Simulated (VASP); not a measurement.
# Ra2BrN (R-3m) in VASP: single point with PBEsol

Aim: the single point of Ra2BrN with PBEsol.

Everything below comes from runs of VASP 6.6.1. Logs are shortened: lines on timing, memory, paths and dates and some standing lists are left out, and cuts for length are marked.

### 1 The cell of the first run

The structure is trigonal, space group R-3m (No. 166). Conventional cell: a = 4.193 Å, b = 4.193 Å, c = 24.342 Å, α = 90.00°, β = 90.00°, γ = 120.00°. Ra (site symmetry 3m) has 3 N at 2.86 Å and 3 Br at 3.51 Å and 3 Ra at 3.88 Å within 3.9 Å. Within 4.8 Å of Br (site symmetry -3m) lie 6 Ra at 3.51 Å and 6 Br at 4.19 Å and 6 N at 4.72 Å. Within 3.8 Å of N (site symmetry -3m) lie 6 Ra at 2.86 Å.

### 2 Single point, PBEsol

POSCAR

```
Ra2BrN
1.0
    2.0964718179      1.2103985684      8.1139989167
   -2.0964718179      1.2103985684      8.1139989167
    0.0000000000     -2.4207971368      8.1139989167
Ra Br N
2 1 1
Direct
    0.2288754698      0.2288754698      0.2288754698
    0.7711245302      0.7711245302      0.7711245302
    0.0000000000      0.0000000000      0.0000000000
    0.5000000000      0.5000000000      0.5000000000
```

INCAR.step1

```
SYSTEM = Ra2BrN
ALGO = Normal ; EDIFF = 1E-7
ENCUT = 520 ; GGA = PS
ISIF = 2 ; ISMEAR = 0
LASPH = .TRUE. ; LCHARG = .TRUE.
LREAL = .FALSE. ; LWAVE = .FALSE.
NBANDS = 24 ; NELM = 100
PREC = Accurate ; SIGMA = 0.05
```

KPOINTS.step1

```
k-points
0
G
  8 8 8
  0 0 0
```

INCAR.step2

```
SYSTEM = Ra2BrN
ALGO = Normal ; EDIFF = 1E-7
ENCUT = 520 ; GGA = PS
ICHARG = 11 ; ISIF = 2
ISMEAR = -5 ; LASPH = .TRUE.
LCHARG = .FALSE. ; LORBIT = 11
LREAL = .FALSE. ; LWAVE = .FALSE.
NBANDS = 24 ; NEDOS = 1001
NELM = 100 ; PREC = Accurate
SIGMA = 0.05
```

KPOINTS.step2

```
k-points
0
G
  12 12 12
  0 0 0
```

Potentials or basis: VASP PAW PBE potentials, release 64 (Ra_sv, Br, N).

Command:

```sh
$ cat potpaw_PBE.64/Ra_sv/POTCAR potpaw_PBE.64/Br/POTCAR potpaw_PBE.64/N/POTCAR > POTCAR
$ cp INCAR.step1 INCAR
$ cp KPOINTS.step1 KPOINTS
$ mpirun -np 1 vasp_std > vasp.out
$ cp INCAR.step2 INCAR
$ cp KPOINTS.step2 KPOINTS
$ mpirun -np 1 vasp_std > vasp.out
```

OUTCAR:

```text
SYSTEM = Ra2BrN
   EDIFF = 1E-7
   ENCUT = 520
   GGA = PS
   ICHARG = 11
   ISIF = 2
   ISMEAR = -5
   LASPH = .TRUE.
   LORBIT = 11
   LREAL = .FALSE.
   NELM = 100
   PREC = Accurate

 ion  position               nearest neighbor table
   1  0.229  0.229  0.229-
   2  0.771  0.771  0.771-
   3  0.000  0.000  0.000-
   4  0.500  0.500  0.500-

  LATTYP: Found a trigonal (rhomboedric) cell.
 ALAT       =     8.4674221105
 COS(alpha) =     0.8773957197

  Lattice vectors:

 A1 = (   2.0964718179,   1.2103985684,   8.1139989167)
 A2 = (  -2.0964718179,   1.2103985684,   8.1139989167)
 A3 = (   0.0000000000,  -2.4207971368,   8.1139989167)

Analysis of symmetry for initial positions (statically):
=====================================================================
 Subroutine PRICEL returns:
 Original cell was already a primitive cell.

 Routine SETGRP: Setting up the symmetry group for a
 trigonal (rhombohedral) supercell.

 Subroutine GETGRP returns: Found 12 space group operations
 (whereof 12 operations were pure point group operations)
 out of a pool of 12 trial point group operations.

The static configuration has the point symmetry D_3d.

Analysis of symmetry for dynamics (positions and initial velocities):
=====================================================================
 Subroutine PRICEL returns:
 Original cell was already a primitive cell.

 Routine SETGRP: Setting up the symmetry group for a
 trigonal (rhombohedral) supercell.

 Subroutine GETGRP returns: Found 12 space group operations
 (whereof 12 operations were pure point group operations)
 out of a pool of 12 trial point group operations.

The dynamic configuration has the point symmetry D_3d.

 Subroutine INISYM returns: Found 12 space group operations
 (whereof 12 operations are pure point group operations),
 and found     1 'primitive' translations

----------------------------------------------------------------------------------------

                                     Primitive cell

  volume of cell :     123.5389

  direct lattice vectors                    reciprocal lattice vectors
     2.096471818  1.210398568  8.113998917     0.238495932  0.137695691  0.041081264
    -2.096471818  1.210398568  8.113998917    -0.238495932  0.137695691  0.041081264
     0.000000000 -2.420797137  8.113998917     0.000000000 -0.275391381  0.041081264

  length of vectors
     8.467422111  8.467422111  8.467422111     0.278438652  0.278438652  0.278438652

  position of ions in fractional coordinates (direct lattice)
     0.228875470  0.228875470  0.228875470
     0.771124530  0.771124530  0.771124530
     0.000000000  0.000000000  0.000000000
     0.500000000  0.500000000  0.500000000

  ion indices of the primitive-cell ions
   primitive index   ion index
                 1           1
                 2           2
                 3           3
                 4           4

----------------------------------------------------------------------------------------

 KPOINTS: k-points

Automatic generation of k-mesh.
 Grid dimensions read from file:
 generate k-points for:   12   12   12

 Generating k-lattice:

  Cartesian coordinates                     Fractional coordinates (reciprocal lattice)
     0.019874661  0.011474641  0.003423439     0.083333333 -0.000000000 -0.000000000
    -0.019874661  0.011474641  0.003423439    -0.000000000  0.083333333 -0.000000000
     0.000000000 -0.022949282  0.003423439    -0.000000000 -0.000000000  0.083333333

  Length of vectors
     0.023203221  0.023203221  0.023203221

  Shift w.r.t. Gamma in fractional coordinates (k-lattice)
     0.000000000  0.000000000  0.000000000

 TETIRR: Found    864 inequivalent tetrahedra from    10368

 Subroutine IBZKPT returns following result:
 ===========================================

 Found    189 irreducible k-points:

 Following reciprocal coordinates:
            Coordinates               Weight
  0.000000  0.000000  0.000000      1.000000
  0.083333  0.000000 -0.000000      6.000000
  0.166667 -0.000000  0.000000      6.000000
  0.250000  0.000000 -0.000000      6.000000
  0.333333 -0.000000 -0.000000      6.000000
  0.416667  0.000000 -0.000000      6.000000
[... 16 lines left out ...]
  0.500000  0.166667  0.000000     12.000000
 -0.416667  0.166667  0.000000     12.000000
 [... further k-points ...]
   k-points           NKPTS =    189   k-points in BZ     NKDIM =    189   number of bands    NBANDS=     24
   number of dos      NEDOS =   1001   number of ions     NIONS =      4
   total plane-waves  NPLWV = 262144
   dimension x,y,z NGX =    64 NGY =   64 NGZ =   64
   dimension x,y,z NGXF=   128 NGYF=  128 NGZF=  128
   ions per type =               2   1   1
   NGX,Y,Z   is equivalent  to a cutoff of  12.57, 12.57, 12.57 a.u.
   NGXF,Y,Z  is equivalent  to a cutoff of  25.13, 25.13, 25.13 a.u.
 SYSTEM =  Ra2BrN
   PREC   = accura    normal or accurate (medium, high low for compatibility)
   ISTART =      0    job   : 0-new  1-cont  2-samecut
   ICHARG =     11    charge: 1-file 2-atom 10-const
   ISPIN  =      1    spin polarized calculation?
   LNONCOLLINEAR =      F non collinear calculations
   LSORBIT =      F    spin-orbit coupling
   LASPH  =      T    aspherical Exc in radial PAW
   ENCUT  =  520.0 eV  38.22 Ry    6.18 a.u.  15.74 15.74 15.74*2*pi/ulx,y,z
   NELM   =    100;   NELMIN=  2; NELMDL=  0     # of ELM steps
   EDIFF  = 0.1E-06   stopping-criterion for ELM
   LREAL  =      F    real-space projection
   EDIFFG = 0.1E-05   stopping-criterion for IOM
   NSW    =      0    number of steps for IOM
   IBRION =     -1    ionic relax: 0-MD 1-quasi-New 2-CG
   NFREE  =      0    steps in history (QN), initial steepest desc. (CG)
   ISIF   =      2    stress and relaxation
   ISYM   =      2    0-nonsym 1-usesym 2-fastsym
   POTIM  = 0.5000    time-step for ionic-motion
   TEBEG  =    0.0;   TEEND  =   0.0 temperature during run
   PSTRESS=    0.0 pullay stress
   NELECT =      32.0000    total number of electrons
   NUPDOWN=      -1.0000    fix difference up-down
   EMIN   =  10.00;   EMAX   =-10.00  energy-range for DOS
   EFERMI =   0.00;   METHOD = LEGACY
   ISMEAR =    -5;   SIGMA  =   0.05  broadening in eV -4-tet -1-fermi 0-gaus
   EFERMI_NEDOS =   21; number of points for ismear=-14 and -15
   IALGO  =     38    algorithm
   IMIX   =      4    mixing-type and parameters
     AMIX     =   0.40;   BMIX     =  1.00
     AMIX_MAG =   1.60;   BMIX_MAG =  1.00
  volume/ion in A,a.u.               =      30.88       208.42
  Fermi-wavevector in a.u.,A,eV,Ry     =   1.043575  1.972071 14.817405  1.089049
  Thomas-Fermi vector in A             =   2.178290
   LORBIT       =     11    0 simple, 1 ext, 2 COOP (PROOUT), +10 PAW based schemes
   GGA     = PS    functional components
   LHFCALC =     F    Hartree Fock is set to
   AEXX    =    0.0000 exact exchange contribution
   IVDW    =     0    specifies the selected vdW correction
   LEPSILON=     F    determine dielectric tensor
   LRPA    =     F    only Hartree local field effects (RPA)
 non-spin polarized calculation
 Fermi weights with tetrahedron method with Bloechl corrections
  energy-cutoff  :      520.00
  volume of cell :      123.54
 maximum number of plane-waves:      3348

 number of electron      32.0000001 magnetization

 Free energy of the ion-electron system (eV)
  ---------------------------------------------------
  ext. energy  EPLUGINS =         0.00000000
  ---------------------------------------------------
  free energy    TOTEN  =       -17.95750696 eV

  energy without entropy =      -17.95750696  energy(sigma->0) =      -17.95750696

 E-fermi :   3.8975     XC(G=0):  -9.2643

 val. band max:        3.8926058600   @ k =   0.5000   0.5000  -0.0000
 cond. band min:       4.5321795308   @ k =   0.0000   0.0000   0.0000
 fundamental gap:      0.6395736708
 Fermi energy:         3.8975456226

 k-point     1 :       0.0000    0.0000    0.0000
  band No.  band energies     occupation
      1     -25.3091      2.00000
      2     -25.1900      2.00000
      3     -11.9884      2.00000
      4      -8.7170      2.00000
      5      -6.7873      2.00000
      6      -6.7059      2.00000
[... 16 lines left out ...]
     23       8.7198      0.00000
     24       8.8218      0.00000

 k-point     2 :       0.0833    0.0000   -0.0000
  band No.  band energies     occupation
      1     -25.3029      2.00000
      2     -25.1874      2.00000
      3     -11.9747      2.00000
      4      -8.7287      2.00000
      5      -6.9117      2.00000
      6      -6.7403      2.00000
[... 16 lines left out ...]
     23       8.6732      0.00000
     24       8.9514      0.00000

 k-point     3 :       0.1667   -0.0000    0.0000
  band No.  band energies     occupation
      1     -25.2855      2.00000
      2     -25.1807      2.00000
      3     -11.9376      2.00000
      4      -8.7617      2.00000
      5      -7.1927      2.00000
      6      -6.8231      2.00000
[... 16 lines left out ...]
     23       8.6439      0.00000
     24       9.5141      0.00000

 k-point     4 :       0.2500    0.0000   -0.0000
  band No.  band energies     occupation
      1     -25.2606      2.00000
      2     -25.1724      2.00000
      3     -11.8877      2.00000
      4      -8.8168      2.00000
      5      -7.4975      2.00000
      6      -6.9227      2.00000
[... 16 lines left out ...]
     23       8.8796      0.00000
     24       9.3170      0.00000

 k-point     5 :       0.3333   -0.0000   -0.0000
  band No.  band energies     occupation
      1     -25.2336      2.00000
      2     -25.1660      2.00000
      3     -11.8389      2.00000
      4      -8.8987      2.00000
      5      -7.7096      2.00000
      6      -7.0135      2.00000
[... 16 lines left out ...]
     23       9.6006      0.00000
     24       9.7807      0.00000

 k-point     6 :       0.4167    0.0000   -0.0000
  band No.  band energies     occupation
      1     -25.2110      2.00000
      2     -25.1639      2.00000
      3     -11.8038      2.00000
      4      -8.9849      2.00000
      5      -7.8024      2.00000
      6      -7.0761      2.00000
[... 16 lines left out ...]
     23       9.4508      0.00000
     24      10.5130      0.00000
[... 379 lines left out ...]
 k-point    21 :       0.3333    0.1667   -0.0000
  band No.  band energies     occupation
      1     -25.2474      2.00000
      2     -25.1689      2.00000
      3     -11.8632      2.00000
      4      -8.8365      2.00000
      5      -7.4912      2.00000
      6      -7.2652      2.00000
[... 16 lines left out ...]
     23       9.2645      0.00000
     24       9.4843      0.00000

 k-point    22 :       0.4167    0.1667   -0.0000
  band No.  band energies     occupation
      1     -25.2229      2.00000
      2     -25.1644      2.00000
      3     -11.8216      2.00000
      4      -8.8845      2.00000
      5      -7.6506      2.00000
      6      -7.3574      2.00000
[... 16 lines left out ...]
     23       9.2736      0.00000
     24       9.9722      0.00000

 k-point    23 :       0.5000    0.1667    0.0000
  band No.  band energies     occupation
      1     -25.2020      2.00000
      2     -25.1640      2.00000
      3     -11.7910      2.00000
      4      -8.9353      2.00000
      5      -7.7208      2.00000
      6      -7.4204      2.00000
[... 16 lines left out ...]
     23       9.7467      0.00000
     24      10.1828      0.00000

 k-point    24 :      -0.4167    0.1667    0.0000
  band No.  band energies     occupation
      1     -25.1926      2.00000
      2     -25.1655      2.00000
      3     -11.7795      2.00000
      4      -8.9538      2.00000
      5      -7.7547      2.00000
      6      -7.4571      2.00000
[... 16 lines left out ...]
     23       9.7171      0.00000
     24      10.2775      0.00000

 [... further k-points ...]
[... 5 lines left out ...]
  --------------------------------------------------------------------------------------
  -------------------------------------------------------------------------------------
  Total        0.0013968      0.0013968      0.0952870      0.0000000      0.0000000      0.0000000
  in kB        0.0181152      0.0181152      1.2357784      0.0000000      0.0000000      0.0000000
  external PRESSURE =       0.4240029 kB  Pullay stress =       0.0000000 kB

 VOLUME and BASIS-vectors are now :
 -----------------------------------------------------------------------------
  energy-cutoff  :      520.00
  volume of cell :      123.54
      direct lattice vectors                 reciprocal lattice vectors
     2.096471818  1.210398568  8.113998917     0.238495932  0.137695691  0.041081264
    -2.096471818  1.210398568  8.113998917    -0.238495932  0.137695691  0.041081264
     0.000000000 -2.420797137  8.113998917     0.000000000 -0.275391381  0.041081264

 POSITION                                       TOTAL-FORCE (eV/Angst)
 -----------------------------------------------------------------------------------
      0.00000      0.00000      5.57129         0.000000      0.000000      0.005040
      0.00000      0.00000     18.77071         0.000000     -0.000000     -0.005040
      0.00000      0.00000      0.00000         0.000000     -0.000000     -0.000000
      0.00000      0.00000     12.17100         0.000000     -0.000000      0.000000
 -----------------------------------------------------------------------------------
    total drift:                                0.000000     -0.000000      0.000000

  FREE ENERGIE OF THE ION-ELECTRON SYSTEM (eV)
  ---------------------------------------------------
  free  energy   TOTEN  =       -17.9575069593 eV

  energy  without entropy=      -17.9575069593  energy(sigma->0) =      -17.95750696

 total charge

# of ion       s       p       d       f       tot
--------------------------------------------------
    1        1.996   5.237   0.257   0.046   7.537
    2        1.996   5.237   0.257   0.046   7.537
    3        1.598   3.269   0.006   0.000   4.873
    4        1.251   2.270   0.000   0.000   3.521
--------------------------------------------------
tot          6.842  16.013   0.520   0.092  23.468
```

Run time: 31 min. Hardware: 1 thread of Intel Xeon Platinum 8259CL at 2.50GHz (Skylake/Cascade Lake), shared host; peak memory 1 GiB.

What came out:

```
Valence electrons inside the program's atomic spheres : Ra 7.54; Br 4.87; N 3.52
```

Levels at points of the mesh, in eV from the valence-band top:
| k point | band 14 | band 15 | band 16 | band 17 | band 18 | band 19 |
| --- | --- | --- | --- | --- | --- | --- |
| (0.00, 0.00, 0.00) | -1.50 | -0.82 | -0.82 | 0.64 | 2.53 | 3.12 |
| (0.50, 0.00, 0.00) | -1.33 | -0.49 | -0.21 | 1.38 | 2.45 | 3.71 |
| (0.50, 0.50, 0.00) | -0.95 | -0.38 | 0.00 | 0.88 | 3.26 | 3.57 |
| (0.50, 0.50, 0.50) | -1.88 | -0.89 | -0.89 | 2.11 | 2.30 | 2.82 |

Caveat: the PAW data sets were made with another functional, which shifts forces and pressure a little; spin-orbit coupling is left out, which moves the levels of the heavy elements.
